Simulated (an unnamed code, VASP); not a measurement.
Two plane-wave programs on Mg2SO

```
Mg S O
1.0
     4.48933    0.00000    0.00000
    -2.24467    3.88788    0.00000
     0.00000    0.00000    4.33651
Mg S O
2 1 1
Direct
  0.33333 0.66667 0.00000
  0.66667 0.33333 0.00000
  0.00000 0.00000 0.50000
  0.00000 0.00000 0.00000
```

Alike in both runs: task single point; functional PBE; k mesh 6 × 6 × 4; occupations gaussian, width 0.1 eV; collinear spin.

|  | VASP | unnamed code |
| --- | --- | --- |
| version | VASP 6.6.1 | unnamed code |
| potentials or method | VASP PAW PBE potentials, release 64 (Mg, S, O) | scalar-relativistic, plane waves, PAW |
| plane-wave cutoff (eV) | 600 | 420 |
| valence electrons in the cell | 16 | 32 |

The unnamed code gave:

| Property | Result |
| --- | --- |
| gap on the k mesh at the Fermi level (eV) | none |
| pressure (GPa) | 0.0 |
| net moment per atom (μB) | 0.00 |

Q: Which values does VASP return?

A: gap on the k mesh at the Fermi level (eV): none; pressure (GPa): -0.2; net moment per atom (μB): 0.00.

A gap of «none» marks a metal or a gap that the smearing closes. VASP's potentials hold 16 valence electrons a cell and the unnamed code's 32, so a difference there can come from the potentials and not from the codes. The unnamed code's warnings: seeded moment not kept.

The k mesh is coarse, so the values compare programs but aren't converged.

Time and hardware:

- unnamed code: 9.2 s of wall time on 1 thread of an Arm Neoverse V1, started by `dft run input.yaml --threads 1 --pin off --max-ram 2048MiB --backend cpu --events-out ev --progress --plain --runs-dir out`.

Each run was timed once on a host shared with other jobs, which can slow it. A time includes anything else that the run computed. The unnamed code was a development build.
